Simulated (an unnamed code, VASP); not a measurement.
**MgB2 in VASP and in the unnamed code**

```
Mg B
1.0
     3.07284    0.00000    0.00000
    -1.53642    2.66116    0.00000
     0.00000    0.00000    3.53304
Mg B
1 2
Direct
  0.00000 0.00000 0.00000
  0.33333 0.66667 0.50000
  0.66667 0.33333 0.50000
```

Alike in both runs: task relaxation of cell and atoms; functional PBE; k mesh 15 × 15 × 12; occupations fermi-dirac, width 0.15 eV; no spin polarisation.

|  | VASP | unnamed code |
| --- | --- | --- |
| version | VASP 6.6.1 | unnamed code |
| potentials or method | VASP PAW PBE potentials, release 64 (Mg, B) | scalar-relativistic, plane waves |
| plane-wave cutoff (eV) | 600 | 1143 |
| valence electrons in the cell | 8 | 16 |

```tsv
	VASP	unnamed code	unnamed code less VASP
gap on the k mesh at the Fermi level, each at its own relaxed structure (eV)	none	none	-
relaxed volume (Å³/atom)	9.61	9.63	+0.021
relaxed length of the cell vector where the two differ most in proportion (Å)	3.521	3.527	+0.0059
```

A gap of «none» marks a metal or a gap that the smearing closes. VASP's potentials hold 8 valence electrons a cell and the unnamed code's 16, so a difference there can come from the potentials and not from the codes.

Cost of the runs:

- unnamed code: 56 s of wall time on 1 thread of an Intel Xeon at 2.7 GHz, started by `dft run input.yaml --threads 1 --pin off --max-ram 3072MiB --backend cpu --events-out ev --progress --plain --runs-dir out`.

Each run was timed once on a host shared with other jobs, which can slow it. The unnamed code's time covers its whole relaxation, of 5 steps. The unnamed code was a development build. These times show the scale of the cost.
